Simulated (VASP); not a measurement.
# Sn3Pb5Se8 (R-3m) in VASP: single point with PBE

Aim: the single point of Sn3Pb5Se8 with PBE.

All numbers are computed with VASP 6.6.1; they aren't measurements. Logs are shortened: lines on timing, memory, paths and dates and some standing lists are left out, and cuts for length are marked.

### 1 The cell of the first run

The structure is trigonal, space group R-3m (No. 166). The conventional cell has a = 8.657 Å, b = 8.657 Å, c = 21.205 Å, α = 90.00°, β = 90.00°, γ = 120.00°. Se (site symmetry m) has 2 Sn at 3.06 Å and 4 Pb at 3.06 Å within 4.0 Å. Within 4.0 Å of Se (site symmetry 3m) lie 3 Sn at 3.06 Å and 3 Pb at 3.06 Å. Sn (site symmetry 2/m) has 6 Se at 3.06 Å within 4.0 Å. Within 4.0 Å of Pb (site symmetry -3m) lie 6 Se at 3.06 Å. Within 4.0 Å of Pb (site symmetry 2/m) lie 6 Se at 3.06 Å. Pb (site symmetry -3m) has 6 Se at 3.06 Å within 4.0 Å.

### 2 Single point, PBE

Contents of INCAR:

```
  PREC = Accurate
  ENCUT = 500
  EDIFF = 1E-6
  ISMEAR = 0
  SIGMA = 0.01
  LREAL = F
  LASPH = T
  NELM = 120
  ALGO = Normal
  ISIF = 2
  LWAVE = F
  LCHARG = T
  GGA = PE
  LELF = T
  LVHAR = T
  NBANDS = 94
  GGA_COMPAT = F
```

Contents of KPOINTS:

```
regular mesh
0
Gamma
  2 2 2
```

Contents of POSCAR:

```
Sn3Pb5Se8
1.0
    0.0000000000      6.1213000000      6.1213000000
    6.1213000000      0.0000000000      6.1213000000
    6.1213000000      6.1213000000      0.0000000000
Se Sn Pb
8 3 5
Direct
    0.2500000000      0.2500000000      0.2500000000
    0.2500000000      0.2500000000      0.7500000000
    0.2500000000      0.7500000000      0.2500000000
    0.2500000000      0.7500000000      0.7500000000
    0.7500000000      0.2500000000      0.2500000000
    0.7500000000      0.2500000000      0.7500000000
    0.7500000000      0.7500000000      0.2500000000
    0.7500000000      0.7500000000      0.7500000000
    0.0000000000      0.0000000000      0.0000000000
    0.5000000000      0.0000000000      0.0000000000
    0.5000000000      0.0000000000      0.5000000000
    0.0000000000      0.0000000000      0.5000000000
    0.0000000000      0.5000000000      0.0000000000
    0.0000000000      0.5000000000      0.5000000000
    0.5000000000      0.5000000000      0.0000000000
    0.5000000000      0.5000000000      0.5000000000
```

Potentials or basis: VASP PAW PBE potentials, release 64 (Se, Sn_d, Pb_d).

Run with:

```bash
cat potpaw_PBE.64/Se/POTCAR potpaw_PBE.64/Sn_d/POTCAR potpaw_PBE.64/Pb_d/POTCAR > POTCAR
mpirun -np 1 vasp_std > vasp.out
```

OUTCAR:

```text
PREC = Accurate
   ENCUT = 500
   EDIFF = 1E-6
   ISMEAR = 0
   LREAL = F
   LASPH = T
   NELM = 120
   ISIF = 2
   GGA = PE

 ion  position               nearest neighbor table
   1  0.250  0.250  0.250-  10 3.06  11 3.06  12 3.06  13 3.06  14 3.06  15 3.06
   2  0.250  0.250  0.750-   9 3.06  10 3.06  11 3.06  13 3.06  14 3.06  16 3.06
   3  0.250  0.750  0.250-   9 3.06  10 3.06  12 3.06  14 3.06  15 3.06  16 3.06
   4  0.250  0.750  0.750-   9 3.06  11 3.06  12 3.06  13 3.06  15 3.06  16 3.06
   5  0.750  0.250  0.250-   9 3.06  11 3.06  12 3.06  13 3.06  15 3.06  16 3.06
   6  0.750  0.250  0.750-   9 3.06  10 3.06  12 3.06  14 3.06  15 3.06  16 3.06
[... 8 lines left out ...]
  15  0.500  0.500  0.000-   1 3.06   3 3.06   4 3.06   5 3.06   6 3.06   8 3.06
  16  0.500  0.500  0.500-   2 3.06   3 3.06   4 3.06   5 3.06   6 3.06   7 3.06

  LATTYP: Found a face centered cubic cell.
 ALAT       =    12.2426000000

  Lattice vectors:

 A1 = (   0.0000000000,   6.1213000000,   6.1213000000)
 A2 = (   6.1213000000,   0.0000000000,   6.1213000000)
 A3 = (   6.1213000000,   6.1213000000,   0.0000000000)

Analysis of symmetry for initial positions (statically):
=====================================================================
 Subroutine PRICEL returns:
 Original cell was already a primitive cell.

 Routine SETGRP: Setting up the symmetry group for a
 face centered cubic supercell.

 Subroutine GETGRP returns: Found 12 space group operations
 (whereof  4 operations were pure point group operations)
 out of a pool of 48 trial point group operations.

The static configuration has the point symmetry C_2h.
 The point group associated with its full space group is D_3d.

Analysis of symmetry for dynamics (positions and initial velocities):
=====================================================================
 Subroutine PRICEL returns:
 Original cell was already a primitive cell.

 Routine SETGRP: Setting up the symmetry group for a
 face centered cubic supercell.

 Subroutine GETGRP returns: Found 12 space group operations
 (whereof  4 operations were pure point group operations)
 out of a pool of 48 trial point group operations.

The dynamic configuration has the point symmetry C_2h.
 The point group associated with its full space group is D_3d.

 Subroutine INISYM returns: Found 12 space group operations
 (whereof  4 operations are pure point group operations),
 and found     1 'primitive' translations

----------------------------------------------------------------------------------------

                                     Primitive cell

  volume of cell :     458.7341

  direct lattice vectors                    reciprocal lattice vectors
     0.000000000  6.121300000  6.121300000    -0.081681996  0.081681996  0.081681996
     6.121300000  0.000000000  6.121300000     0.081681996 -0.081681996  0.081681996
     6.121300000  6.121300000  0.000000000     0.081681996  0.081681996 -0.081681996

  length of vectors
     8.656825479  8.656825479  8.656825479     0.141477367  0.141477367  0.141477367

  position of ions in fractional coordinates (direct lattice)
     0.250000000  0.250000000  0.250000000
     0.250000000  0.250000000  0.750000000
     0.250000000  0.750000000  0.250000000
     0.250000000  0.750000000  0.750000000
     0.750000000  0.250000000  0.250000000
     0.750000000  0.250000000  0.750000000
[... 8 lines left out ...]
     0.500000000  0.500000000  0.000000000
     0.500000000  0.500000000  0.500000000

  ion indices of the primitive-cell ions
   primitive index   ion index
                 1           1
                 2           2
                 3           3
                 4           4
                 5           5
                 6           6
[... 8 lines left out ...]
                15          15
                16          16

----------------------------------------------------------------------------------------

 KPOINTS: regular mesh

Automatic generation of k-mesh.
 Grid dimensions read from file:
 generate k-points for:    2    2    2

 Generating k-lattice:

  Cartesian coordinates                     Fractional coordinates (reciprocal lattice)
    -0.040840998  0.040840998  0.040840998     0.500000000  0.000000000  0.000000000
     0.040840998 -0.040840998  0.040840998     0.000000000  0.500000000  0.000000000
     0.040840998  0.040840998 -0.040840998     0.000000000  0.000000000  0.500000000

  Length of vectors
     0.070738683  0.070738683  0.070738683

  Shift w.r.t. Gamma in fractional coordinates (k-lattice)
     0.000000000  0.000000000  0.000000000

 Subroutine IBZKPT returns following result:
 ===========================================

 Found      4 irreducible k-points:

 Following reciprocal coordinates:
            Coordinates               Weight
  0.000000  0.000000  0.000000      1.000000
  0.500000  0.000000  0.000000      3.000000
  0.000000  0.500000  0.000000      1.000000
  0.500000  0.500000  0.000000      3.000000
   k-points           NKPTS =      4   k-points in BZ     NKDIM =      4   number of bands    NBANDS=     94
   number of dos      NEDOS =    301   number of ions     NIONS =     16
   total plane-waves  NPLWV = 262144
   dimension x,y,z NGX =    64 NGY =   64 NGZ =   64
   dimension x,y,z NGXF=   128 NGYF=  128 NGZF=  128
   ions per type =               8   3   5
   NGX,Y,Z   is equivalent  to a cutoff of  12.29, 12.29, 12.29 a.u.
   NGXF,Y,Z  is equivalent  to a cutoff of  24.58, 24.58, 24.58 a.u.
 SYSTEM =  unknown system
   PREC   = accura    normal or accurate (medium, high low for compatibility)
   ISTART =      0    job   : 0-new  1-cont  2-samecut
   ICHARG =      2    charge: 1-file 2-atom 10-const
   ISPIN  =      1    spin polarized calculation?
   LNONCOLLINEAR =      F non collinear calculations
   LSORBIT =      F    spin-orbit coupling
   LASPH  =      T    aspherical Exc in radial PAW
   ENCUT  =  500.0 eV  36.75 Ry    6.06 a.u.  15.78 15.78 15.78*2*pi/ulx,y,z
   NELM   =    120;   NELMIN=  2; NELMDL= -5     # of ELM steps
   EDIFF  = 0.1E-05   stopping-criterion for ELM
   LREAL  =      F    real-space projection
   EDIFFG = 0.1E-04   stopping-criterion for IOM
   NSW    =      0    number of steps for IOM
   IBRION =     -1    ionic relax: 0-MD 1-quasi-New 2-CG
   NFREE  =      0    steps in history (QN), initial steepest desc. (CG)
   ISIF   =      2    stress and relaxation
   ISYM   =      2    0-nonsym 1-usesym 2-fastsym
   POTIM  = 0.5000    time-step for ionic-motion
   TEBEG  =    0.0;   TEEND  =   0.0 temperature during run
   PSTRESS=    0.0 pullay stress
   NELECT =     160.0000    total number of electrons
   NUPDOWN=      -1.0000    fix difference up-down
   EMIN   =  10.00;   EMAX   =-10.00  energy-range for DOS
   EFERMI =   0.00;   METHOD = LEGACY
   ISMEAR =     0;   SIGMA  =   0.01  broadening in eV -4-tet -1-fermi 0-gaus
   EFERMI_NEDOS =   21; number of points for ismear=-14 and -15
   IALGO  =     38    algorithm
   IMIX   =      4    mixing-type and parameters
     AMIX     =   0.40;   BMIX     =  1.00
     AMIX_MAG =   1.60;   BMIX_MAG =  1.00
  volume/ion in A,a.u.               =      28.67       193.48
  Fermi-wavevector in a.u.,A,eV,Ry     =   1.152377  2.177676 18.068159  1.327972
  Thomas-Fermi vector in A             =   2.289028
   LORBIT       =      0    0 simple, 1 ext, 2 COOP (PROOUT), +10 PAW based schemes
   GGA     = PE    functional components
   LHFCALC =     F    Hartree Fock is set to
   AEXX    =    0.0000 exact exchange contribution
   IVDW    =     0    specifies the selected vdW correction
   LEPSILON=     F    determine dielectric tensor
   LRPA    =     F    only Hartree local field effects (RPA)
 non-spin polarized calculation
 Gauss-broadening in eV      SIGMA  =   0.01
  energy-cutoff  :      500.00
  volume of cell :      458.73
 maximum number of plane-waves:     11702
 NGX is ok and might be reduce to    64

 number of electron     159.9999972 magnetization

 Free energy of the ion-electron system (eV)
  ---------------------------------------------------
  ext. energy  EPLUGINS =         0.00000000
  ---------------------------------------------------
  free energy    TOTEN  =       -65.44213282 eV

  energy without entropy =      -65.43969021  energy(sigma->0) =      -65.44091152

 E-fermi :   5.2410     XC(G=0):  -9.4933

 val. band max:        5.2386832141   @ k =   0.0000   0.0000   0.0000
 cond. band min:       5.2514945073   @ k =   0.0000   0.0000   0.0000
 fundamental gap:      0.0128112932
 Fermi energy:         5.2409686757

 k-point     1 :       0.0000    0.0000    0.0000
  band No.  band energies     occupation
      1     -16.5469      2.00000
      2     -16.5437      2.00000
      3     -16.5437      2.00000
      4     -16.5375      2.00000
      5     -16.5371      2.00000
      6     -16.5371      2.00000
[... 84 lines left out ...]
     91       6.6779      0.00000
     92       6.6779      0.00000

 k-point     2 :       0.5000    0.0000    0.0000
  band No.  band energies     occupation
      1     -16.5436      2.00000
      2     -16.5425      2.00000
      3     -16.5397      2.00000
      4     -16.5389      2.00000
      5     -16.5381      2.00000
      6     -16.5362      2.00000
[... 84 lines left out ...]
     91       7.8893      0.00000
     92       7.9133      0.00000

 k-point     3 :       0.0000    0.5000    0.0000
  band No.  band energies     occupation
      1     -16.5468      2.00000
      2     -16.5437      2.00000
      3     -16.5437      2.00000
      4     -16.5374      2.00000
      5     -16.5371      2.00000
      6     -16.5371      2.00000
[... 84 lines left out ...]
     91       7.9030      0.00000
     92       7.9031      0.00000

 k-point     4 :       0.5000    0.5000    0.0000
  band No.  band energies     occupation
      1     -16.5435      2.00000
      2     -16.5425      2.00000
      3     -16.5397      2.00000
      4     -16.5389      2.00000
      5     -16.5381      2.00000
      6     -16.5362      2.00000
[... 84 lines left out ...]
     91       7.2391      0.00000
     92       7.3413      0.00000
 [bands above 92 left out]

------------------------ aborting loop because EDIFF is reached ----------------------------------------

  FORCE on cell =-STRESS in cart. coord.  units (eV):
  Direction    XX          YY          ZZ          XY          YZ          ZX
  --------------------------------------------------------------------------------------
  -------------------------------------------------------------------------------------
  Total        0.3698835      0.3698835      0.3698835      0.0233754      0.0233754     -0.0233754
  in kB        1.2918572      1.2918572      1.2918572      0.0816411      0.0816411     -0.0816411
  external PRESSURE =       1.2918572 kB  Pullay stress =       0.0000000 kB

 VOLUME and BASIS-vectors are now :
 -----------------------------------------------------------------------------
  energy-cutoff  :      500.00
  volume of cell :      458.73
      direct lattice vectors                 reciprocal lattice vectors
     0.000000000  6.121300000  6.121300000    -0.081681996  0.081681996  0.081681996
     6.121300000  0.000000000  6.121300000     0.081681996 -0.081681996  0.081681996
     6.121300000  6.121300000  0.000000000     0.081681996  0.081681996 -0.081681996

 POSITION                                       TOTAL-FORCE (eV/Angst)
 -----------------------------------------------------------------------------------
      3.06065      3.06065      3.06065        -0.202315      0.202315      0.000049
      6.12130      6.12130      3.06065        -0.198403      0.198403     -0.198403
      6.12130      3.06065      6.12130        -0.000049     -0.202315      0.202315
      9.18195      6.12130      6.12130         0.202315      0.000049      0.202315
      3.06065      6.12130      6.12130        -0.202315     -0.000049     -0.202315
      6.12130      9.18195      6.12130         0.000049      0.202315     -0.202315
[... 8 lines left out ...]
      3.06065      3.06065      6.12130        -0.000000      0.000000      0.000000
      6.12130      6.12130      6.12130        -0.000000      0.000000      0.000000
 -----------------------------------------------------------------------------------
    total drift:                                0.000000      0.000000      0.000000

  FREE ENERGIE OF THE ION-ELECTRON SYSTEM (eV)
  ---------------------------------------------------
  free  energy   TOTEN  =       -65.4421328234 eV

  energy  without entropy=      -65.4396902141  energy(sigma->0) =      -65.44091152
```

Wall time 6.9 min (1 thread of Intel Xeon (Emerald Rapids), shared host); peak memory 0.63 GiB.

What came out:

```
Free energy            : -65.4421 eV
Pressure               : 0.1 GPa
Largest force          : 0.344 eV/Å
Band gap on the k mesh : zero (filled and empty bands touch)
```

Forces on the atoms (eV/Å):
```
Se  -0.202  0.202  0.000
Se  -0.198  0.198 -0.198
Se   0.000 -0.202  0.202
Se   0.202  0.000  0.202
Se  -0.202  0.000 -0.202
Se   0.000  0.202 -0.202
Se   0.198 -0.198  0.198
Se   0.202 -0.202  0.000
Sn   0.000  0.000  0.000
Sn   0.000  0.000  0.000
Sn   0.000  0.000  0.000
Pb   0.000  0.000  0.000
Pb   0.000  0.000  0.000
Pb   0.000  0.000  0.000
Pb   0.000  0.000  0.000
Pb   0.000  0.000  0.000
```

Caveat: the k points lie up to 0.44 Å⁻¹ apart; semilocal functionals underestimate gaps, and a narrow one can read as zero; spin-orbit coupling is left out, which moves the levels of the heavy elements.
